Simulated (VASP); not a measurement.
# TaC (Fm-3m) in VASP: notebook

TaC is run at these levels: LDA; tasks: single point.

All numbers are computed with VASP 6.6.1; they aren't measurements. Logs are shortened: lines on timing, memory, paths and dates and some standing lists are left out, and cuts for length are marked.

## 1. The cell of the first run

The structure is cubic, space group Fm-3m (No. 225). The conventional cell has a = 4.372 Å, b = 4.372 Å, c = 4.372 Å, α = 90.00°, β = 90.00°, γ = 90.00°. Within 2.9 Å of Ta (site symmetry m-3m) lie 6 C at 2.19 Å. C (site symmetry m-3m) has 6 Ta at 2.19 Å within 2.9 Å.

## 2. Single point, LDA

INCAR

```
SYSTEM = TaC
  PREC = Accurate
  ENCUT = 600
  EDIFF = 1E-6
  ISMEAR = -1
  SIGMA = 0.15
  LREAL = .FALSE.
  LASPH = .TRUE.
  NELM = 120
  ALGO = Normal
  ISIF = 2
  LWAVE = .FALSE.
  LCHARG = .FALSE.
  NBANDS = 14
  GGA_COMPAT = .FALSE.
```

KPOINTS

```
Automatic mesh
0
G
  16 16 16
  0 0 0
```

POSCAR

```
TaC
1.0
    0.0000000000      2.1860465913      2.1860465913
    2.1860465913      0.0000000000      2.1860465913
    2.1860465913      2.1860465913      0.0000000000
Ta C
1 1
Direct
    0.0000000000      0.0000000000      0.0000000000
    0.5000000000      0.5000000000      0.5000000000
```

Potentials or basis: VASP PAW LDA potentials, release 64 (Ta_pv, C).

Command:

```sh
$ cat potpaw_LDA.64/Ta_pv/POTCAR potpaw_LDA.64/C/POTCAR > POTCAR
$ mpirun -np 1 vasp_std > vasp.out
```

OUTCAR:

```text
SYSTEM = TaC
   PREC = Accurate
   ENCUT = 600
   EDIFF = 1E-6
   ISMEAR = -1
   LREAL = .FALSE.
   LASPH = .TRUE.
   NELM = 120
   ISIF = 2

 ion  position               nearest neighbor table
   1  0.000  0.000  0.000-   2 2.19   2 2.19   2 2.19   2 2.19   2 2.19   2 2.19
   2  0.500  0.500  0.500-   1 2.19   1 2.19   1 2.19   1 2.19   1 2.19   1 2.19

  LATTYP: Found a face centered cubic cell.
 ALAT       =     4.3720931826

  Lattice vectors:

 A1 = (   0.0000000000,   2.1860465913,   2.1860465913)
 A2 = (   2.1860465913,   0.0000000000,   2.1860465913)
 A3 = (   2.1860465913,   2.1860465913,   0.0000000000)

Analysis of symmetry for initial positions (statically):
=====================================================================
 Subroutine PRICEL returns:
 Original cell was already a primitive cell.

 Routine SETGRP: Setting up the symmetry group for a
 face centered cubic supercell.

 Subroutine GETGRP returns: Found 48 space group operations
 (whereof 48 operations were pure point group operations)
 out of a pool of 48 trial point group operations.

The static configuration has the point symmetry O_h .

Analysis of symmetry for dynamics (positions and initial velocities):
=====================================================================
 Subroutine PRICEL returns:
 Original cell was already a primitive cell.

 Routine SETGRP: Setting up the symmetry group for a
 face centered cubic supercell.

 Subroutine GETGRP returns: Found 48 space group operations
 (whereof 48 operations were pure point group operations)
 out of a pool of 48 trial point group operations.

The dynamic configuration has the point symmetry O_h .

 Subroutine INISYM returns: Found 48 space group operations
 (whereof 48 operations are pure point group operations),
 and found     1 'primitive' translations

----------------------------------------------------------------------------------------

                                     Primitive cell

  volume of cell :      20.8934

  direct lattice vectors                    reciprocal lattice vectors
     0.000000000  2.186046591  2.186046591    -0.228723396  0.228723396  0.228723396
     2.186046591  0.000000000  2.186046591     0.228723396 -0.228723396  0.228723396
     2.186046591  2.186046591  0.000000000     0.228723396  0.228723396 -0.228723396

  length of vectors
     3.091536737  3.091536737  3.091536737     0.396160543  0.396160543  0.396160543

  position of ions in fractional coordinates (direct lattice)
     0.000000000  0.000000000  0.000000000
     0.500000000  0.500000000  0.500000000

  ion indices of the primitive-cell ions
   primitive index   ion index
                 1           1
                 2           2

----------------------------------------------------------------------------------------

 KPOINTS: Automatic mesh

Automatic generation of k-mesh.
 Grid dimensions read from file:
 generate k-points for:   16   16   16

 Generating k-lattice:

  Cartesian coordinates                     Fractional coordinates (reciprocal lattice)
    -0.014295212  0.014295212  0.014295212     0.062500000  0.000000000  0.000000000
     0.014295212 -0.014295212  0.014295212     0.000000000  0.062500000  0.000000000
     0.014295212  0.014295212 -0.014295212     0.000000000  0.000000000  0.062500000

  Length of vectors
     0.024760034  0.024760034  0.024760034

  Shift w.r.t. Gamma in fractional coordinates (k-lattice)
     0.000000000  0.000000000  0.000000000

 Subroutine IBZKPT returns following result:
 ===========================================

 Found    145 irreducible k-points:

 Following reciprocal coordinates:
            Coordinates               Weight
  0.000000  0.000000  0.000000      1.000000
  0.062500  0.000000  0.000000      8.000000
  0.125000  0.000000  0.000000      8.000000
  0.187500  0.000000  0.000000      8.000000
  0.250000  0.000000  0.000000      8.000000
  0.312500  0.000000  0.000000      8.000000
[... 16 lines left out ...]
 -0.125000  0.062500  0.000000     24.000000
 -0.062500  0.062500  0.000000     12.000000
 [... further k-points ...]
   k-points           NKPTS =    145   k-points in BZ     NKDIM =    145   number of bands    NBANDS=     14
   number of dos      NEDOS =    301   number of ions     NIONS =      2
   total plane-waves  NPLWV =  21952
   dimension x,y,z NGX =    28 NGY =   28 NGZ =   28
   dimension x,y,z NGXF=    56 NGYF=   56 NGZF=   56
   ions per type =               1   1
   NGX,Y,Z   is equivalent  to a cutoff of  15.06, 15.06, 15.06 a.u.
   NGXF,Y,Z  is equivalent  to a cutoff of  30.11, 30.11, 30.11 a.u.
 SYSTEM =  TaC
   PREC   = accura    normal or accurate (medium, high low for compatibility)
   ISTART =      0    job   : 0-new  1-cont  2-samecut
   ICHARG =      2    charge: 1-file 2-atom 10-const
   ISPIN  =      1    spin polarized calculation?
   LNONCOLLINEAR =      F non collinear calculations
   LSORBIT =      F    spin-orbit coupling
   LASPH  =      T    aspherical Exc in radial PAW
   ENCUT  =  600.0 eV  44.10 Ry    6.64 a.u.   6.17  6.17  6.17*2*pi/ulx,y,z
   NELM   =    120;   NELMIN=  2; NELMDL= -5     # of ELM steps
   EDIFF  = 0.1E-05   stopping-criterion for ELM
   LREAL  =      F    real-space projection
   EDIFFG = 0.1E-04   stopping-criterion for IOM
   NSW    =      0    number of steps for IOM
   IBRION =     -1    ionic relax: 0-MD 1-quasi-New 2-CG
   NFREE  =      0    steps in history (QN), initial steepest desc. (CG)
   ISIF   =      2    stress and relaxation
   ISYM   =      2    0-nonsym 1-usesym 2-fastsym
   POTIM  = 0.5000    time-step for ionic-motion
   TEBEG  =    0.0;   TEEND  =   0.0 temperature during run
   PSTRESS=    0.0 pullay stress
   NELECT =      15.0000    total number of electrons
   NUPDOWN=      -1.0000    fix difference up-down
   EMIN   =  10.00;   EMAX   =-10.00  energy-range for DOS
   EFERMI =   0.00;   METHOD = LEGACY
   ISMEAR =    -1;   SIGMA  =   0.15  broadening in eV -4-tet -1-fermi 0-gaus
   EFERMI_NEDOS =   21; number of points for ismear=-14 and -15
   IALGO  =     38    algorithm
   IMIX   =      4    mixing-type and parameters
     AMIX     =   0.40;   BMIX     =  1.00
     AMIX_MAG =   1.60;   BMIX_MAG =  1.00
  volume/ion in A,a.u.               =      10.45        70.50
  Fermi-wavevector in a.u.,A,eV,Ry     =   1.465894  2.770138 29.236806  2.148845
  Thomas-Fermi vector in A             =   2.581696
   LORBIT       =      0    0 simple, 1 ext, 2 COOP (PROOUT), +10 PAW based schemes
   GGA     = CA    functional components
   LHFCALC =     F    Hartree Fock is set to
   AEXX    =    0.0000 exact exchange contribution
   IVDW    =     0    specifies the selected vdW correction
   LEPSILON=     F    determine dielectric tensor
   LRPA    =     F    only Hartree local field effects (RPA)
 non-spin polarized calculation
  energy-cutoff  :      600.00
  volume of cell :       20.89
 maximum number of plane-waves:       725
 NGX is ok and might be reduce to    28

 number of electron      15.0000001 magnetization

 Free energy of the ion-electron system (eV)
  ---------------------------------------------------
  ext. energy  EPLUGINS =         0.00000000
  ---------------------------------------------------
  free energy    TOTEN  =       -24.28503200 eV

  energy without entropy =      -24.24283105  energy(sigma->0) =      -24.26393152

 E-fermi :   8.8895     XC(G=0): -13.6721

 val. band max:        8.8716559627   @ k =   0.1250   0.0625   0.0000
 cond. band min:       8.9414223372   @ k =  -0.1250   0.0625   0.0000
 fundamental gap:      0.0697663745
 Fermi energy:         8.8895292524

 k-point     1 :       0.0000    0.0000    0.0000
  band No.  band energies     occupation
      1     -25.7888      2.00000
      2     -25.7888      2.00000
      3     -25.7888      2.00000
      4      -6.1170      2.00000
      5       7.4209      1.99989
      6       7.4209      1.99989
      7       7.4209      1.99989
      8       8.4308      1.91028
      9       8.4308      1.91028
     10       8.4308      1.91028
     11       9.5875      0.01888
     12       9.5875      0.01888
     13      16.3375      0.00000
     14      19.0756      0.00000

 k-point     2 :       0.0625    0.0000    0.0000
  band No.  band energies     occupation
      1     -25.8258      2.00000
      2     -25.7924      2.00000
      3     -25.7924      2.00000
      4      -5.9950      2.00000
      5       6.8311      2.00000
      6       7.1919      1.99998
      7       7.1919      1.99998
      8       7.9906      1.99502
      9       7.9906      1.99502
     10       8.7954      1.30395
     11      10.4925      0.00005
     12      10.4925      0.00005
     13      16.5391      0.00000
     14      19.3786      0.00000

 k-point     3 :       0.1250    0.0000    0.0000
  band No.  band energies     occupation
      1     -25.9298      2.00000
      2     -25.8026      2.00000
      3     -25.8026      2.00000
      4      -5.6402      2.00000
      5       5.7927      2.00000
      6       6.3004      2.00000
      7       6.3004      2.00000
      8       8.1426      1.98634
      9       8.1426      1.98634
     10       9.2432      0.17294
     11      11.9278      0.00000
     12      11.9278      0.00000
     13      17.0675      0.00000
     14      20.2223      0.00000
[... 324 lines left out ...]
 k-point    23 :      -0.1250    0.0625    0.0000
  band No.  band energies     occupation
      1     -25.9899      2.00000
      2     -25.8369      2.00000
      3     -25.7981      2.00000
      4      -5.3780      2.00000
      5       5.2664      2.00000
      6       5.6912      2.00000
      7       5.8646      2.00000
      8       7.9324      1.99662
      9       8.9414      0.82873
     10       9.6567      0.01194
     11      11.7151      0.00000
     12      13.3322      0.00000
     13      17.4593      0.00000
     14      20.8168      0.00000

 k-point    24 :      -0.0625    0.0625    0.0000
  band No.  band energies     occupation
      1     -25.8767      2.00000
      2     -25.8133      2.00000
      3     -25.7914      2.00000
      4      -5.7968      2.00000
      5       6.3352      2.00000
      6       6.4853      2.00000
      7       6.6586      2.00000
      8       7.6007      1.99963
      9       8.5950      1.75381
     10       9.2340      0.18284
     11      10.6550      0.00002
     12      11.8320      0.00000
     13      16.8630      0.00000
     14      19.8610      0.00000

 [... further k-points ...]
[... 5 lines left out ...]
  --------------------------------------------------------------------------------------
  -------------------------------------------------------------------------------------
  Total        1.6905296      1.6905296      1.6905296      0.0000000      0.0000000      0.0000000
  in kB      129.6358500    129.6358500    129.6358500      0.0000000      0.0000000      0.0000000
  external PRESSURE =     129.6358500 kB  Pullay stress =       0.0000000 kB

 VOLUME and BASIS-vectors are now :
 -----------------------------------------------------------------------------
  energy-cutoff  :      600.00
  volume of cell :       20.89
      direct lattice vectors                 reciprocal lattice vectors
     0.000000000  2.186046591  2.186046591    -0.228723396  0.228723396  0.228723396
     2.186046591  0.000000000  2.186046591     0.228723396 -0.228723396  0.228723396
     2.186046591  2.186046591  0.000000000     0.228723396  0.228723396 -0.228723396

 POSITION                                       TOTAL-FORCE (eV/Angst)
 -----------------------------------------------------------------------------------
      0.00000      0.00000      0.00000        -0.000000      0.000000      0.000000
      2.18605      2.18605      2.18605         0.000000     -0.000000     -0.000000
 -----------------------------------------------------------------------------------
    total drift:                                0.000000      0.000000      0.000000

  FREE ENERGIE OF THE ION-ELECTRON SYSTEM (eV)
  ---------------------------------------------------
  free  energy   TOTEN  =       -24.2850319978 eV

  energy  without entropy=      -24.2428310488  energy(sigma->0) =      -24.26393152
```

Run time: 2.6 min. Hardware: 1 thread of Intel Xeon 8259CL, shared host; peak memory 0.16 GiB.

What came out:

* Free energy: -24.2850 eV
* Pressure: 13.0 GPa
* Band gap on the k mesh: zero (an odd number of electrons rules out a gap without spin polarisation)

Caveat: the cell stands under pressure; spin-orbit coupling is left out, which moves the levels of the heavy elements; an odd number of electrons without spin polarisation forces a metal; a magnetic or distorted state may lie lower.

## 3. Single point, LDA (10.54 Å³/atom)

This run uses another cell than the first one, of 10.54 Å³/atom.

INCAR

```
PREC     = Accurate       # precision mode
ENCUT    = 600            # plane-wave cutoff, eV
EDIFF    = 1E-6           # SCF threshold, eV
ISMEAR   = -1             # smearing method
SIGMA    = 0.15           # smearing width, eV
LREAL    = False          # projectors in reciprocal space
LASPH    = True           # aspherical terms in the spheres
NELM     = 120            # most SCF steps
ALGO     = Normal         # electronic algorithm
ISIF     = 2              # what is computed and relaxed
LWAVE    = False          # write WAVECAR
LCHARG   = False          # write CHGCAR
NBANDS   = 14             # bands
GGA_COMPAT= False
```

KPOINTS

```
Automatic mesh
0
Gamma
  16 16 16
```

POSCAR

```
TaC
1.0
    0.0000000000      2.1924092884      2.1924092884
    2.1924092884      0.0000000000      2.1924092884
    2.1924092884      2.1924092884      0.0000000000
Ta C
1 1
Direct
    0.0000000000      0.0000000000      0.0000000000
    0.5000000000      0.5000000000      0.5000000000
```

Potentials or basis: VASP PAW LDA potentials, release 64 (Ta_pv, C).

Command:

```sh
$ cat potpaw_LDA.64/Ta_pv/POTCAR potpaw_LDA.64/C/POTCAR > POTCAR
$ mpirun -np 1 vasp_std > vasp.out
```

OUTCAR:

```text
PREC = Accurate
   ENCUT = 600
   EDIFF = 1E-6
   ISMEAR = -1
   LREAL = False
   LASPH = True
   NELM = 120
   ISIF = 2

 ion  position               nearest neighbor table
   1  0.000  0.000  0.000-   2 2.19   2 2.19   2 2.19   2 2.19   2 2.19   2 2.19
   2  0.500  0.500  0.500-   1 2.19   1 2.19   1 2.19   1 2.19   1 2.19   1 2.19

  LATTYP: Found a face centered cubic cell.
 ALAT       =     4.3848185768

  Lattice vectors:

 A1 = (   0.0000000000,   2.1924092884,   2.1924092884)
 A2 = (   2.1924092884,   0.0000000000,   2.1924092884)
 A3 = (   2.1924092884,   2.1924092884,   0.0000000000)
[... 584 lines left out ...]
     10       9.1412      0.18234
     11      10.5407      0.00002
     12      11.7092      0.00000
     13      16.6637      0.00000
     14      19.7496      0.00000

 [... further k-points ...]
[... 5 lines left out ...]
  --------------------------------------------------------------------------------------
  -------------------------------------------------------------------------------------
  Total        1.2415262      1.2415262      1.2415262      0.0000000      0.0000000      0.0000000
  in kB       94.3781789     94.3781789     94.3781789      0.0000000      0.0000000      0.0000000
  external PRESSURE =      94.3781789 kB  Pullay stress =       0.0000000 kB

 VOLUME and BASIS-vectors are now :
 -----------------------------------------------------------------------------
  energy-cutoff  :      600.00
  volume of cell :       21.08
      direct lattice vectors                 reciprocal lattice vectors
     0.000000000  2.192409288  2.192409288    -0.228059607  0.228059607  0.228059607
     2.192409288  0.000000000  2.192409288     0.228059607 -0.228059607  0.228059607
     2.192409288  2.192409288  0.000000000     0.228059607  0.228059607 -0.228059607

 POSITION                                       TOTAL-FORCE (eV/Angst)
 -----------------------------------------------------------------------------------
      0.00000      0.00000      0.00000         0.000000     -0.000000      0.000000
      2.19241      2.19241      2.19241        -0.000000      0.000000     -0.000000
 -----------------------------------------------------------------------------------
    total drift:                                0.000000      0.000000      0.000000

  FREE ENERGIE OF THE ION-ELECTRON SYSTEM (eV)
  ---------------------------------------------------
  free  energy   TOTEN  =       -24.2980424064 eV

  energy  without entropy=      -24.2553859857  energy(sigma->0) =      -24.27671420
```

stdout:

```text
POSCAR found type information on POSCAR TaC
 POSCAR found :  2 types and       2 ions
 scaLAPACK will be used
 LDA part: xc-table for (Slater(with rela. corr.)+CA(PZ))
 , standard interpolation
 POSCAR, INCAR and KPOINTS ok, starting setup
 FFT: planning ... GRIDC
 FFT: planning ... GRID_SOFT
 FFT: planning ... GRID
 WAVECAR not read
 entering main loop
```

Wall time 3 min (1 thread of Intel Xeon 8259CL, shared host); peak memory 0.16 GiB.

What came out:

- Free energy: -24.2980 eV
- Pressure: 9.4 GPa
- Band gap on the k mesh: zero (an odd number of electrons rules out a gap without spin polarisation)

Levels at points of the mesh, in eV from the Fermi level:
```csv
k point,band 6,band 7,band 8,band 9,band 10,band 11
"(0.00, 0.00, 0.00)",-1.45,-1.45,-0.45,-0.45,-0.45,0.69
"(0.50, 0.00, 0.00)",-5.73,-5.73,2.88,2.88,3.95,5.70
"(0.50, 0.50, 0.00)",-4.50,-1.69,-1.69,2.79,4.37,4.37
```

Caveat: the cell stands under pressure; spin-orbit coupling is left out, which moves the levels of the heavy elements; an odd number of electrons without spin polarisation forces a metal; a magnetic or distorted state may lie lower.

(Continued in part 2 of 2.)

The gap in the log of VASP goes by the Fermi energy; the results here count the filled bands.